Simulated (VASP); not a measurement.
# Li (Cmmm) in VASP: relaxation of cell and atoms with PBE

Aim: the relaxation of cell and atoms of Li with PBE.

Everything below comes from runs of VASP 6.6.1. Logs are shortened: lines on timing, memory, paths and dates and some standing lists are left out, and cuts for length are marked.

### 1 The cell of the first run

The structure is orthorhombic, space group Cmmm (No. 65). Conventional cell: a = 5.142 Å, b = 5.569 Å, c = 4.841 Å, α = 90.00°, β = 90.00°, γ = 90.00°. Li (site symmetry m2m) has 6 Li at 2.55 to 3.02 Å within 3.4 Å. Li (site symmetry mmm) has 16 Li at 2.85 to 3.79 Å within 3.8 Å.

The cell was generated, and may not be a known phase.

### 2 Relaxation of cell and atoms, PBE

The input, INCAR:

```
PREC = Accurate
ENCUT = 600
EDIFF = 1E-6
ISMEAR = 0
SIGMA = 0.1
LREAL = F
LASPH = T
NELM = 80
ALGO = Fast
ISIF = 3
LWAVE = F
LCHARG = F
GGA = PE
IBRION = 2
NSW = 100
EDIFFG = -0.01
```

The input, KPOINTS:

```
Automatic mesh
0
Gamma
  12 12 10
```

The input, POSCAR:

```
Li
1.0
    2.5708462212     -2.7843488262      0.0000000000
    2.5708462212      2.7843488262      0.0000000000
    0.0000000000      0.0000000000      4.8410630225
Li
3
Direct
    0.7291350363      0.2708649637      0.5000000000
    0.2708649637      0.7291350363      0.5000000000
    0.0000000000      0.0000000000      0.0000000000
```

Potentials or basis: VASP PAW PBE potentials, release 64 (Li_sv).

On the command line:

```console
cat potpaw_PBE.64/Li_sv/POTCAR > POTCAR
mpirun -np 1 vasp_std > vasp.out
```

OUTCAR:

```text
PREC = Accurate
   ENCUT = 600
   EDIFF = 1E-6
   ISMEAR = 0
   LREAL = F
   LASPH = T
   NELM = 80
   ISIF = 3
   GGA = PE
   IBRION = 2
   NSW = 100
   EDIFFG = -0.01

 ion  position               nearest neighbor table
   1  0.729  0.271  0.500-   2 2.55   2 2.58   2 2.58
   2  0.271  0.729  0.500-   1 2.55   1 2.58   1 2.58
   3  0.000  0.000  0.000-

  LATTYP: Found a base centered orthorhombic cell.
 ALAT       =     5.1416924424
 B/A-ratio  =     1.0830475986
 C/A-ratio  =     0.9415310380

  Lattice vectors:

 A1 = (   2.5708462212,  -2.7843488262,   0.0000000000)
 A2 = (   2.5708462212,   2.7843488262,   0.0000000000)
 A3 = (   0.0000000000,   0.0000000000,   4.8410630225)

Analysis of symmetry for initial positions (statically):
=====================================================================
 Subroutine PRICEL returns:
 Original cell was already a primitive cell.

 Routine SETGRP: Setting up the symmetry group for a
 base centered orthorhombic supercell.

 Subroutine GETGRP returns: Found  8 space group operations
 (whereof  8 operations were pure point group operations)
 out of a pool of  8 trial point group operations.

The static configuration has the point symmetry D_2h.

Analysis of symmetry for dynamics (positions and initial velocities):
=====================================================================
 Subroutine PRICEL returns:
 Original cell was already a primitive cell.

 Routine SETGRP: Setting up the symmetry group for a
 base centered orthorhombic supercell.

 Subroutine GETGRP returns: Found  8 space group operations
 (whereof  8 operations were pure point group operations)
 out of a pool of  8 trial point group operations.

The dynamic configuration has the point symmetry D_2h.

 Subroutine INISYM returns: Found  8 space group operations
 (whereof  8 operations are pure point group operations),
 and found     1 'primitive' translations

----------------------------------------------------------------------------------------

                                     Primitive cell

  volume of cell :      69.3059

  direct lattice vectors                    reciprocal lattice vectors
     2.570846221 -2.784348826  0.000000000     0.194488490 -0.179575201  0.000000000
     2.570846221  2.784348826  0.000000000     0.194488490  0.179575201  0.000000000
     0.000000000  0.000000000  4.841063023     0.000000000  0.000000000  0.206566202

  length of vectors
     3.789702980  3.789702980  4.841063023     0.264713101  0.264713101  0.206566202

  position of ions in fractional coordinates (direct lattice)
     0.729135036  0.270864964  0.500000000
     0.270864964  0.729135036  0.500000000
     0.000000000  0.000000000  0.000000000

  ion indices of the primitive-cell ions
   primitive index   ion index
                 1           1
                 2           2
                 3           3

----------------------------------------------------------------------------------------

 KPOINTS: Automatic mesh

Automatic generation of k-mesh.
 Grid dimensions read from file:
 generate k-points for:   12   12   10

 Generating k-lattice:

  Cartesian coordinates                     Fractional coordinates (reciprocal lattice)
     0.016207374 -0.014964600  0.000000000     0.083333333  0.000000000  0.000000000
     0.016207374  0.014964600  0.000000000     0.000000000  0.083333333  0.000000000
     0.000000000  0.000000000  0.020656620     0.000000000  0.000000000  0.100000000

  Length of vectors
     0.022059425  0.022059425  0.020656620

  Shift w.r.t. Gamma in fractional coordinates (k-lattice)
     0.000000000  0.000000000  0.000000000

 Subroutine IBZKPT returns following result:
 ===========================================

 Found    258 irreducible k-points:

 Following reciprocal coordinates:
            Coordinates               Weight
  0.000000  0.000000  0.000000      1.000000
  0.083333 -0.000000  0.000000      4.000000
  0.166667 -0.000000  0.000000      4.000000
  0.250000 -0.000000  0.000000      4.000000
  0.333333 -0.000000  0.000000      4.000000
  0.416667 -0.000000  0.000000      4.000000
[... 16 lines left out ...]
  0.500000  0.166667  0.000000      4.000000
 -0.416667  0.166667  0.000000      4.000000
 [... further k-points ...]
   k-points           NKPTS =    258   k-points in BZ     NKDIM =    258   number of bands    NBANDS=      8
   number of dos      NEDOS =    301   number of ions     NIONS =      3
   total plane-waves  NPLWV =  36000
   dimension x,y,z NGX =    30 NGY =   30 NGZ =   40
   dimension x,y,z NGXF=    60 NGYF=   60 NGZF=   80
   ions per type =               3
   NGX,Y,Z   is equivalent  to a cutoff of  13.16, 13.16, 13.74 a.u.
   NGXF,Y,Z  is equivalent  to a cutoff of  26.32, 26.32, 27.47 a.u.
 SYSTEM =  unknown system
   PREC   = accura    normal or accurate (medium, high low for compatibility)
   ISTART =      0    job   : 0-new  1-cont  2-samecut
   ICHARG =      2    charge: 1-file 2-atom 10-const
   ISPIN  =      1    spin polarized calculation?
   LNONCOLLINEAR =      F non collinear calculations
   LSORBIT =      F    spin-orbit coupling
   LASPH  =      T    aspherical Exc in radial PAW
   ENCUT  =  600.0 eV  44.10 Ry    6.64 a.u.   7.57  7.57  9.67*2*pi/ulx,y,z
   NELM   =     80;   NELMIN=  2; NELMDL= -5     # of ELM steps
   EDIFF  = 0.1E-05   stopping-criterion for ELM
   LREAL  =      F    real-space projection
   EDIFFG = -.1E-01   stopping-criterion for IOM
   NSW    =    100    number of steps for IOM
   IBRION =      2    ionic relax: 0-MD 1-quasi-New 2-CG
   NFREE  =      1    steps in history (QN), initial steepest desc. (CG)
   ISIF   =      3    stress and relaxation
   ISYM   =      2    0-nonsym 1-usesym 2-fastsym
   POTIM  = 0.5000    time-step for ionic-motion
   TEBEG  =    0.0;   TEEND  =   0.0 temperature during run
   PSTRESS=    0.0 pullay stress
   NELECT =       9.0000    total number of electrons
   NUPDOWN=      -1.0000    fix difference up-down
   EMIN   =  10.00;   EMAX   =-10.00  energy-range for DOS
   EFERMI =   0.00;   METHOD = LEGACY
   ISMEAR =     0;   SIGMA  =   0.10  broadening in eV -4-tet -1-fermi 0-gaus
   EFERMI_NEDOS =   21; number of points for ismear=-14 and -15
   IALGO  =     68    algorithm
   IMIX   =      4    mixing-type and parameters
     AMIX     =   0.40;   BMIX     =  1.00
     AMIX_MAG =   1.60;   BMIX_MAG =  1.00
  volume/ion in A,a.u.               =      23.10       155.90
  Fermi-wavevector in a.u.,A,eV,Ry     =   0.829021  1.566622  9.350954  0.687276
  Thomas-Fermi vector in A             =   1.941497
   LORBIT       =      0    0 simple, 1 ext, 2 COOP (PROOUT), +10 PAW based schemes
   GGA     = PE    functional components
   LHFCALC =     F    Hartree Fock is set to
   AEXX    =    0.0000 exact exchange contribution
   IVDW    =     0    specifies the selected vdW correction
   LEPSILON=     F    determine dielectric tensor
   LRPA    =     F    only Hartree local field effects (RPA)
 conjugate gradient relaxation of ions
 non-spin polarized calculation
 RMM-DIIS sequential band-by-band and
 Gauss-broadening in eV      SIGMA  =   0.10
  energy-cutoff  :      600.00
  volume of cell :       69.31
 maximum number of plane-waves:      2348
   NGX = 15   NGY = 15   NGZ = 19

--------------------------------------- Ionic step        1  -------------------------------------------

 number of electron       9.0000000 magnetization

 Free energy of the ion-electron system (eV)
  ---------------------------------------------------
  ext. energy  EPLUGINS =         0.00000000
  ---------------------------------------------------
  free energy    TOTEN  =        -5.10345530 eV

  energy without entropy =       -5.09600767  energy(sigma->0) =       -5.09973149

------------------------ aborting loop because EDIFF is reached ----------------------------------------

  FORCE on cell =-STRESS in cart. coord.  units (eV):
  Direction    XX          YY          ZZ          XY          YZ          ZX
  --------------------------------------------------------------------------------------
  -------------------------------------------------------------------------------------
  Total        0.0039005      0.2588534     -0.2923219      0.0000000      0.0000000      0.0000000
  in kB        0.0901704      5.9840328     -6.7577387      0.0000000      0.0000000      0.0000000
  external PRESSURE =      -0.2278452 kB  Pullay stress =       0.0000000 kB
[... 92 lines left out ...]
  FREE ENERGIE OF THE ION-ELECTRON SYSTEM (eV)
  ---------------------------------------------------
  free  energy   TOTEN  =        -5.1120872017 eV

  energy  without entropy=       -5.1056394475  energy(sigma->0) =       -5.10886332

 E-fermi :   1.9245     XC(G=0):  -7.9022

 val. band max:        1.9152553205   @ k =  -0.2500   0.2500   0.2000
 cond. band min:       1.9378612941   @ k =  -0.3333   0.2500   0.2000
 fundamental gap:      0.0226059736
 Fermi energy:         1.9244973793

 k-point     1 :       0.0000    0.0000    0.0000
  band No.  band energies     occupation
      1     -45.9729      2.00000
      2     -45.9507      2.00000
      3     -45.8762      2.00000
      4      -1.8270      2.00000
      5       1.7737      1.96708
      6       2.6344      0.00000
      7       8.2819      0.00000
      8      20.4967      0.00000
[... 243 lines left out ...]
 k-point    24 :      -0.4167    0.1667    0.0000
  band No.  band energies     occupation
      1     -45.9678      2.00000
      2     -45.9503      2.00000
      3     -45.8765      2.00000
      4      -1.2502      2.00000
      5      -0.3398      2.00000
      6       0.4220      2.00000
      7       4.7263      0.00000
      8       6.3111      0.00000

 [... further k-points ...]

[... ionic steps 4 to 21 ...]

--------------------------------------- Ionic step       22  -------------------------------------------

 number of electron       9.0000017 magnetization

------------------------ aborting loop because EDIFF is reached ----------------------------------------

  FORCE on cell =-STRESS in cart. coord.  units (eV):
  Direction    XX          YY          ZZ          XY          YZ          ZX
  --------------------------------------------------------------------------------------
  -------------------------------------------------------------------------------------
  Total       -0.0269325     -0.0436232     -0.0562410     -0.0000000      0.0000000      0.0000000
  in kB       -0.7695695     -1.2464870     -1.6070289     -0.0000000      0.0000000      0.0000000
  external PRESSURE =      -1.2076952 kB  Pullay stress =       0.0000000 kB
[... 59 lines left out ...]
  energy  without entropy=       -5.4822388866  energy(sigma->0) =       -5.48601368

--------------------------------------- Ionic step       24  -------------------------------------------

 number of electron       9.0000018 magnetization

 Free energy of the ion-electron system (eV)
  ---------------------------------------------------
  ext. energy  EPLUGINS =         0.00000000
  ---------------------------------------------------
  free energy    TOTEN  =        -5.48984956 eV

  energy without entropy =       -5.48231639  energy(sigma->0) =       -5.48608297

 E-fermi :   0.9007     XC(G=0):  -7.2593

 val. band max:        0.8997095174   @ k =   0.3333   0.3333   0.3000
 cond. band min:       0.9027282706   @ k =  -0.3333   0.3333   0.1000
 fundamental gap:      0.0030187532
 Fermi energy:         0.9006983252

 k-point     1 :       0.0000    0.0000    0.0000
  band No.  band energies     occupation
      1     -45.7044      2.00000
      2     -45.6621      2.00000
      3     -45.4438      2.00000
      4      -2.7607      2.00000
      5       3.0951      0.00000
      6       3.2948      0.00000
      7       3.7745      0.00000
      8       3.8557      0.00000
[... 283 lines left out ...]
  FREE ENERGIE OF THE ION-ELECTRON SYSTEM (eV)
  ---------------------------------------------------
  free  energy   TOTEN  =        -5.4898495616 eV

  energy  without entropy=       -5.4823163868  energy(sigma->0) =       -5.48608297

 reached required accuracy - stopping structural energy minimisation
```

Wall time 21 min (1 thread of Intel Xeon 6975P-C (Granite Rapids), shared host); peak memory 0.32 GiB.

What came out:

- Free energy: -5.4898 eV
- Relaxed volume: 18.59 Å³/atom
- Relaxed cell: a = 4.457 Å, b = 4.457 Å, c = 2.996 Å, α = 90.00°, β = 90.00°, γ = 110.51°
- Space group after relaxing (to 0.1 Å): Cmmm (No. 65)
- Pressure after relaxing: 0.0 GPa
- Largest force after relaxing: 0.003 eV/Å
- Band gap on the k mesh: zero (an odd number of electrons rules out a gap without spin polarisation)

Forces on the atoms (eV/Å):
```
Li   0.000 -0.003  0.000
Li   0.000  0.003  0.000
Li   0.000  0.000  0.000
```

Final structure:
```cif
data_structure
_symmetry_space_group_name_H-M 'P 1'
_symmetry_Int_Tables_number 1
_cell_length_a 4.4575
_cell_length_b 4.4575
_cell_length_c 2.9962
_cell_angle_alpha 90.000
_cell_angle_beta 90.000
_cell_angle_gamma 110.508
_cell_volume 55.76
loop_
_atom_site_label
_atom_site_type_symbol
_atom_site_fract_x
_atom_site_fract_y
_atom_site_fract_z
_atom_site_occupancy
Li1 Li 0.67011 0.32989 0.50000 1
Li2 Li 0.32989 0.67011 0.50000 1
Li3 Li 0.00000 0.00000 0.00000 1
```

Caveat: the cutoff is under 1.25 times the usual one of these potentials, so pressure, stress and relaxed cells hold a basis-set (Pulay) error; the volume moved by over 15 % at a fixed basis, so the end points are rough.
